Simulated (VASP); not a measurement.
# AlGa3N4 (Cm) in VASP: notebook

The runs below take AlGa3N4 through single point, with PBEsol.

Program: VASP 6.6.1. These are calculated values, not measurements. Logs are shortened: lines on timing, memory, paths and dates and some standing lists are left out, and cuts for length are marked.

**1. The cell of the first run**

The structure is monoclinic, space group Cm (No. 8). The conventional cell has a = 6.318 Å, b = 6.318 Å, c = 4.468 Å, α = 90.00°, β = 90.00°, γ = 90.00°. Within 2.4 Å of Al (site symmetry m) lie 4 N at 1.78 to 1.90 Å. Within 2.6 Å of Ga (site symmetry 1) lie 4 N at 1.95 to 1.96 Å. Ga (site symmetry m) has 4 N at 1.95 to 2.07 Å within 2.6 Å. N (site symmetry m) has 1 Al at 1.78 Å and 3 Ga at 1.96 to 2.07 Å within 2.4 Å. N (site symmetry m) has 1 Al at 1.90 Å and 3 Ga at 1.95 Å within 2.5 Å. N (site symmetry 1) has 1 Al at 1.90 Å and 3 Ga at 1.95 Å within 2.5 Å.

**2. Single point, PBEsol (atom 5 (N) moved +0.150 Å towards its neighbour atom 6 (N) at 3.096 Å)**

The input, INCAR:

```
ALGO = Normal ; EDIFF = 1E-6
ENCUT = 520 ; GGA = PS
ISIF = 2 ; ISMEAR = 0
LASPH = T ; LCHARG = F
LREAL = F ; LWAVE = F
NBANDS = 41 ; NELM = 100
PREC = Accurate ; SIGMA = 0.05
```

The input, KPOINTS:

```
k-points
0
Gamma
  6 6 6
```

The input, POSCAR:

```
AlGa3N4
1.0
    4.4676279261      0.0000000000      0.0000000000
    0.0000000000      4.4676279261      0.0000000000
    0.0000000000      0.0000000000      4.4676279261
Al Ga N
1 3 4
Direct
    0.0000000000      0.0000000000      0.0000000000
    0.5000000000      0.5000000000      0.0000000000
    0.5000000000      0.0000000000      0.5000000000
    0.0000000000      0.5000000000      0.5000000000
    0.7550309220      0.7787719360      0.2212280640
    0.7550309220      0.2449690780      0.7550309220
    0.2449690780      0.7550309220      0.7550309220
    0.2449690780      0.2449690780      0.2449690780
```

Potentials or basis: VASP PAW PBE potentials, release 64 (Al, Ga_d, N).

Launch:

```sh
$ cat potpaw_PBE.64/Al/POTCAR potpaw_PBE.64/Ga_d/POTCAR potpaw_PBE.64/N/POTCAR > POTCAR
$ mpirun -np 1 vasp_std > vasp.out
```

OUTCAR:

```text
EDIFF = 1E-6
   ENCUT = 520
   GGA = PS
   ISIF = 2
   ISMEAR = 0
   LASPH = T
   LREAL = F
   NELM = 100
   PREC = Accurate

 ion  position               nearest neighbor table
   1  0.000  0.000  0.000-   5 1.78   6 1.90   7 1.90   8 1.90
   2  0.500  0.500  0.000-   6 1.95   7 1.95   8 1.95   5 1.96
   3  0.500  0.000  0.500-   6 1.95   7 1.95   8 1.95   5 1.96
   4  0.000  0.500  0.500-   6 1.95   7 1.95   8 1.95   5 2.07
   5  0.755  0.779  0.221-   1 1.78   2 1.96   3 1.96   4 2.07
   6  0.755  0.245  0.755-   1 1.90   2 1.95   3 1.95   4 1.95
   7  0.245  0.755  0.755-   1 1.90   2 1.95   3 1.95   4 1.95
   8  0.245  0.245  0.245-   1 1.90   2 1.95   3 1.95   4 1.95

  LATTYP: Found a simple cubic cell.
 ALAT       =     4.4676279261

  Lattice vectors:

 A1 = (   4.4676279261,   0.0000000000,   0.0000000000)
 A2 = (   0.0000000000,   4.4676279261,   0.0000000000)
 A3 = (   0.0000000000,   0.0000000000,   4.4676279261)

Analysis of symmetry for initial positions (statically):
=====================================================================
 Subroutine PRICEL returns:
 Original cell was already a primitive cell.

 Routine SETGRP: Setting up the symmetry group for a
 simple cubic supercell.

 Subroutine GETGRP returns: Found  2 space group operations
 (whereof  2 operations were pure point group operations)
 out of a pool of 48 trial point group operations.

The static configuration has the point symmetry C_1h.

Analysis of symmetry for dynamics (positions and initial velocities):
=====================================================================
 Subroutine PRICEL returns:
 Original cell was already a primitive cell.

 Routine SETGRP: Setting up the symmetry group for a
 simple cubic supercell.

 Subroutine GETGRP returns: Found  2 space group operations
 (whereof  2 operations were pure point group operations)
 out of a pool of 48 trial point group operations.

The dynamic configuration has the point symmetry C_1h.

 Subroutine INISYM returns: Found  2 space group operations
 (whereof  2 operations are pure point group operations),
 and found     1 'primitive' translations

----------------------------------------------------------------------------------------

                                     Primitive cell

  volume of cell :      89.1725

[... 105 lines left out ...]
   NFREE  =      0    steps in history (QN), initial steepest desc. (CG)
   ISIF   =      2    stress and relaxation
   ISYM   =      2    0-nonsym 1-usesym 2-fastsym
   POTIM  = 0.5000    time-step for ionic-motion
   TEBEG  =    0.0;   TEEND  =   0.0 temperature during run
   PSTRESS=    0.0 pullay stress
   NELECT =      62.0000    total number of electrons
   NUPDOWN=      -1.0000    fix difference up-down
   EMIN   =  10.00;   EMAX   =-10.00  energy-range for DOS
   EFERMI =   0.00;   METHOD = LEGACY
   ISMEAR =     0;   SIGMA  =   0.05  broadening in eV -4-tet -1-fermi 0-gaus
   EFERMI_NEDOS =   21; number of points for ismear=-14 and -15
   IALGO  =     38    algorithm
   IMIX   =      4    mixing-type and parameters
     AMIX     =   0.40;   BMIX     =  1.00
     AMIX_MAG =   1.60;   BMIX_MAG =  1.00
  volume/ion in A,a.u.               =      11.15        75.22
  Fermi-wavevector in a.u.,A,eV,Ry     =   1.450313  2.740694 28.618599  2.103408
  Thomas-Fermi vector in A             =   2.567939
   LORBIT       =      0    0 simple, 1 ext, 2 COOP (PROOUT), +10 PAW based schemes
   GGA     = PS    functional components
   LHFCALC =     F    Hartree Fock is set to
   AEXX    =    0.0000 exact exchange contribution
   IVDW    =     0    specifies the selected vdW correction
   LEPSILON=     F    determine dielectric tensor
   LRPA    =     F    only Hartree local field effects (RPA)
 non-spin polarized calculation
 Gauss-broadening in eV      SIGMA  =   0.05
  energy-cutoff  :      520.00
  volume of cell :       89.17
 maximum number of plane-waves:      2469
 NGX is ok and might be reduce to    36

 number of electron      61.9999965 magnetization

 Free energy of the ion-electron system (eV)
  ---------------------------------------------------
  ext. energy  EPLUGINS =         0.00000000
  ---------------------------------------------------
  free energy    TOTEN  =       -54.75490646 eV

  energy without entropy =      -54.75490646  energy(sigma->0) =      -54.75490646

 E-fermi :   5.6138     XC(G=0): -11.7444

 val. band max:        5.3346720107   @ k =   0.0000   0.0000   0.0000
 cond. band min:       7.5758635594   @ k =   0.0000   0.0000   0.0000
 fundamental gap:      2.2411915487
 Fermi energy:         5.6137677874

 k-point     1 :       0.0000    0.0000    0.0000
  band No.  band energies     occupation
      1     -10.3760      2.00000
      2      -9.1102      2.00000
      3      -9.1068      2.00000
      4      -8.9859      2.00000
      5      -7.8547      2.00000
      6      -7.8377      2.00000
[... 1045 lines left out ...]
     40      14.9905      0.00000
     41      15.1724      0.00000

 [... further k-points ...]

------------------------ aborting loop because EDIFF is reached ----------------------------------------

  FORCE on cell =-STRESS in cart. coord.  units (eV):
  Direction    XX          YY          ZZ          XY          YZ          ZX
  --------------------------------------------------------------------------------------
  -------------------------------------------------------------------------------------
  Total        0.5998499      0.1630692      0.1630692      1.0520698     -0.5665395     -1.0520702
  in kB       10.7776034      2.9298922      2.9298922     18.9027133    -10.1791096    -18.9027204
  external PRESSURE =       5.5457960 kB  Pullay stress =       0.0000000 kB

 VOLUME and BASIS-vectors are now :
 -----------------------------------------------------------------------------
  energy-cutoff  :      520.00
  volume of cell :       89.17
      direct lattice vectors                 reciprocal lattice vectors
     4.467627926  0.000000000  0.000000000     0.223832427  0.000000000  0.000000000
     0.000000000  4.467627926  0.000000000     0.000000000  0.223832427  0.000000000
     0.000000000  0.000000000  4.467627926     0.000000000  0.000000000  0.223832427

 POSITION                                       TOTAL-FORCE (eV/Angst)
 -----------------------------------------------------------------------------------
      0.00000      0.00000      0.00000         0.884308      0.918289     -0.918289
      2.23381      2.23381      0.00000         0.063740      0.122513     -0.050744
      2.23381      0.00000      2.23381         0.063740      0.050744     -0.122513
      0.00000      2.23381      2.23381        -0.246997      0.392460     -0.392460
      3.37320      3.47926      0.98836        -0.784642     -2.035305      2.035305
      3.37320      1.09443      3.37320         0.001568      0.299562     -0.299562
      1.09443      3.37320      3.37320         0.009141     -0.034072     -0.285809
      1.09443      1.09443      1.09443         0.009141      0.285809      0.034072
 -----------------------------------------------------------------------------------
    total drift:                               -0.000056     -0.000089      0.000089

  FREE ENERGIE OF THE ION-ELECTRON SYSTEM (eV)
  ---------------------------------------------------
  free  energy   TOTEN  =       -54.7549064633 eV

  energy  without entropy=      -54.7549064633  energy(sigma->0) =      -54.75490646
```

OSZICAR:

```text
N       E                     dE             d eps       ncg     rms          rms(c)
DAV:   1     0.628598062575E+03    0.62860E+03   -0.27933E+04  6291   0.254E+03
DAV:   2     0.526305967365E+02   -0.57597E+03   -0.53603E+03  5960   0.635E+02
DAV:   3    -0.550893036026E+02   -0.10772E+03   -0.10441E+03  6300   0.194E+02
DAV:   4    -0.625661835268E+02   -0.74769E+01   -0.74102E+01  7619   0.543E+01
DAV:   5    -0.627731791014E+02   -0.20700E+00   -0.20678E+00  7070   0.875E+00    0.152E+01
DAV:   6    -0.546334604485E+02    0.81397E+01   -0.23360E+01 10283   0.594E+01    0.461E+00
DAV:   7    -0.548485372917E+02   -0.21508E+00   -0.38890E+00  6601   0.115E+01    0.391E+00
DAV:   8    -0.547866508909E+02    0.61886E-01   -0.51381E-01  8056   0.983E+00    0.102E+00
DAV:   9    -0.547545038235E+02    0.32147E-01   -0.13762E-01  8870   0.611E+00    0.495E-01
DAV:  10    -0.547548753847E+02   -0.37156E-03   -0.17855E-02  6678   0.102E+00    0.231E-01
DAV:  11    -0.547548387126E+02    0.36672E-04   -0.20578E-03  8728   0.929E-01    0.449E-02
DAV:  12    -0.547548950729E+02   -0.56360E-04   -0.52426E-04  7883   0.377E-01    0.154E-02
DAV:  13    -0.547549051367E+02   -0.10064E-04   -0.10669E-04  7220   0.864E-02    0.114E-02
DAV:  14    -0.547549066340E+02   -0.14973E-05   -0.83582E-06  7343   0.707E-02    0.561E-03
DAV:  15    -0.547549064633E+02    0.17078E-06   -0.26130E-06  5664   0.209E-02
   1 F= -.54754906E+02 E0= -.54754906E+02  d E =-.384012E-17
```

Wall time 4.9 min (1 thread of Intel Xeon Platinum 8488C (Sapphire Rapids), shared host); peak memory 0.33 GiB.

Results:

```yaml
Free_energy: -54.7549 eV
Pressure: 0.6 GPa
Largest_force: 2.983 eV/Å
Band_gap_on_the_k_mesh: 2.24 eV
```

Forces in eV/Å, atoms in the order of the input:
```
Al   0.884  0.918 -0.918
Ga   0.064  0.123 -0.051
Ga   0.064  0.051 -0.123
Ga  -0.247  0.392 -0.392
N   -0.785 -2.035  2.035
N    0.002  0.300 -0.300
N    0.009 -0.034 -0.286
N    0.009  0.286  0.034
```

Caveat: the cell differs from its parent crystal (atom 5 (N) moved +0.150 Å towards its neighbour atom 6 (N) at 3.096 Å); the PAW data sets were made with another functional, which shifts forces and pressure a little.

**3. Single point, PBEsol (atom 5 (N) moved -0.075 Å towards its neighbour atom 6 (N) at 3.096 Å)**

The input, INCAR:

```
PREC = Accurate
ENCUT = 520
EDIFF = 1E-6
ISMEAR = 0
SIGMA = 0.05
LREAL = False
LASPH = True
NELM = 100
ALGO = Normal
ISIF = 2
LWAVE = False
LCHARG = False
GGA = PS
NBANDS = 41
```

The input, KPOINTS:

```
Automatic mesh
0
Gamma
  6 6 6
```

Changes to POSCAR since step 2:

```diff
@@ -12,3 +12,3 @@
     0.0000000000      0.5000000000      0.5000000000
-    0.7550309220      0.7787719360      0.2212280640
+    0.7550309220      0.7431604150      0.2568395850
     0.7550309220      0.2449690780      0.7550309220
```

Potentials or basis: VASP PAW PBE potentials, release 64 (Al, Ga_d, N).

Launch:

```sh
$ cat potpaw_PBE.64/Al/POTCAR potpaw_PBE.64/Ga_d/POTCAR potpaw_PBE.64/N/POTCAR > POTCAR
$ mpirun -np 1 vasp_std > vasp.out
```

OUTCAR:

```text
PREC = Accurate
   ENCUT = 520
   EDIFF = 1E-6
   ISMEAR = 0
   LREAL = False
   LASPH = True
   NELM = 100
   ISIF = 2
   GGA = PS

 ion  position               nearest neighbor table
   1  0.000  0.000  0.000-   6 1.90   7 1.90   8 1.90   5 1.96
   2  0.500  0.500  0.000-   6 1.95   7 1.95   8 1.95   5 1.95
   3  0.500  0.000  0.500-   6 1.95   7 1.95   8 1.95   5 1.95
   4  0.000  0.500  0.500-   5 1.89   6 1.95   7 1.95   8 1.95
   5  0.755  0.743  0.257-   4 1.89   3 1.95   2 1.95   1 1.96
   6  0.755  0.245  0.755-   1 1.90   2 1.95   3 1.95   4 1.95
   7  0.245  0.755  0.755-   1 1.90   2 1.95   3 1.95   4 1.95
   8  0.245  0.245  0.245-   1 1.90   2 1.95   3 1.95   4 1.95

  LATTYP: Found a simple cubic cell.
 ALAT       =     4.4676279261

  Lattice vectors:

 A1 = (   4.4676279261,   0.0000000000,   0.0000000000)
 A2 = (   0.0000000000,   4.4676279261,   0.0000000000)
 A3 = (   0.0000000000,   0.0000000000,   4.4676279261)

Analysis of symmetry for initial positions (statically):
[... 189 lines left out ...]
 cond. band min:       7.6345120242   @ k =   0.0000   0.0000   0.0000
 fundamental gap:      2.2707866196
 Fermi energy:         5.6128623322

 k-point     1 :       0.0000    0.0000    0.0000
  band No.  band energies     occupation
      1     -10.3772      2.00000
      2      -9.1201      2.00000
      3      -9.0567      2.00000
      4      -9.0565      2.00000
      5      -7.7805      2.00000
      6      -7.7673      2.00000
[... 1045 lines left out ...]
     40      15.0006      0.00000
     41      15.3103      0.00000

 [... further k-points ...]

------------------------ aborting loop because EDIFF is reached ----------------------------------------

  FORCE on cell =-STRESS in cart. coord.  units (eV):
  Direction    XX          YY          ZZ          XY          YZ          ZX
  --------------------------------------------------------------------------------------
  -------------------------------------------------------------------------------------
  Total        0.0145147      0.0107070      0.0107070     -0.4855651     -0.0506423      0.4855654
  in kB        0.2607877      0.1923737      0.1923737     -8.7242297     -0.9098982      8.7242344
  external PRESSURE =       0.2151784 kB  Pullay stress =       0.0000000 kB

 VOLUME and BASIS-vectors are now :
 -----------------------------------------------------------------------------
  energy-cutoff  :      520.00
  volume of cell :       89.17
      direct lattice vectors                 reciprocal lattice vectors
     4.467627926  0.000000000  0.000000000     0.223832427  0.000000000  0.000000000
     0.000000000  4.467627926  0.000000000     0.000000000  0.223832427  0.000000000
     0.000000000  0.000000000  4.467627926     0.000000000  0.000000000  0.223832427

 POSITION                                       TOTAL-FORCE (eV/Angst)
 -----------------------------------------------------------------------------------
      0.00000      0.00000      0.00000        -0.195285     -0.271815      0.271815
      2.23381      2.23381      0.00000        -0.002598     -0.044511      0.040136
      2.23381      0.00000      2.23381        -0.002598     -0.040136      0.044511
      0.00000      2.23381      2.23381         0.304537     -0.352945      0.352945
      3.37320      3.32016      1.14746        -0.106415      0.979183     -0.979183
      3.37320      1.09443      3.37320        -0.009493     -0.141422      0.141422
      1.09443      3.37320      3.37320         0.005926      0.008935      0.137289
      1.09443      1.09443      1.09443         0.005926     -0.137289     -0.008935
 -----------------------------------------------------------------------------------
    total drift:                                0.000023     -0.000012      0.000012

  FREE ENERGIE OF THE ION-ELECTRON SYSTEM (eV)
  ---------------------------------------------------
  free  energy   TOTEN  =       -54.9161299265 eV

  energy  without entropy=      -54.9161299265  energy(sigma->0) =      -54.91612993
```

OSZICAR:

```text
N       E                     dE             d eps       ncg     rms          rms(c)
DAV:   1     0.628438724050E+03    0.62844E+03   -0.27924E+04  6297   0.254E+03
DAV:   2     0.520072329095E+02   -0.57643E+03   -0.53777E+03  5928   0.635E+02
DAV:   3    -0.547442802420E+02   -0.10675E+03   -0.10330E+03  6267   0.194E+02
DAV:   4    -0.625187549311E+02   -0.77745E+01   -0.77068E+01  7681   0.549E+01
DAV:   5    -0.627105448571E+02   -0.19179E+00   -0.19153E+00  6908   0.859E+00    0.150E+01
DAV:   6    -0.547954362771E+02    0.79151E+01   -0.22838E+01 10318   0.579E+01    0.452E+00
DAV:   7    -0.550085317265E+02   -0.21310E+00   -0.38483E+00  6551   0.110E+01    0.388E+00
DAV:   8    -0.549603636444E+02    0.48168E-01   -0.57343E-01  8579   0.943E+00    0.119E+00
DAV:   9    -0.549149281758E+02    0.45435E-01   -0.18109E-01  8978   0.639E+00    0.447E-01
DAV:  10    -0.549160243680E+02   -0.10962E-02   -0.18700E-02  6682   0.975E-01    0.202E-01
DAV:  11    -0.549161160043E+02   -0.91636E-04   -0.12752E-03  8592   0.819E-01    0.543E-02
DAV:  12    -0.549161192090E+02   -0.32048E-05   -0.33399E-04  8780   0.373E-01    0.135E-02
DAV:  13    -0.549161287464E+02   -0.95374E-05   -0.97246E-05  7314   0.902E-02    0.100E-02
DAV:  14    -0.549161301474E+02   -0.14010E-05   -0.11157E-05  6711   0.261E-02    0.577E-03
DAV:  15    -0.549161299265E+02    0.22093E-06   -0.37848E-07  4510   0.239E-02
   1 F= -.54916130E+02 E0= -.54916130E+02  d E =-.318743E-14
```

stdout:

```text
POSCAR found type information on POSCAR AlGaN
 POSCAR found :  3 types and       8 ions
 scaLAPACK will be used
 -----------------------------------------------------------------------------
|                                                                             |
|                                                                             |
|     You enforced a specific xc type in the INCAR file but a different       |
|     I HOPE YOU KNOW WHAT YOU ARE DOING!                                     |
|                                                                             |
 -----------------------------------------------------------------------------

 LDA part: xc-table for (Slater+PW92), standard interpolation
 POSCAR, INCAR and KPOINTS ok, starting setup
 FFT: planning ... GRIDC
 FFT: planning ... GRID_SOFT
 FFT: planning ... GRID
 WAVECAR not read
 entering main loop
```

It took 4.8 min on 1 thread of Intel Xeon Platinum 8488C (Sapphire Rapids), shared host; peak memory 0.33 GiB.

Results:

```yaml
Free_energy: -54.9161 eV
Pressure: 0.0 GPa
Largest_force: 1.389 eV/Å
Band_gap_on_the_k_mesh: 2.27 eV
```

Forces on the atoms (eV/Å):
```
Al  -0.195 -0.272  0.272
Ga  -0.003 -0.045  0.040
Ga  -0.003 -0.040  0.045
Ga   0.305 -0.353  0.353
N   -0.106  0.979 -0.979
N   -0.009 -0.141  0.141
N    0.006  0.009  0.137
N    0.006 -0.137 -0.009
```

Caveat: the cell differs from its parent crystal (atom 5 (N) moved -0.075 Å towards its neighbour atom 6 (N) at 3.096 Å); the PAW data sets were made with another functional, which shifts forces and pressure a little.
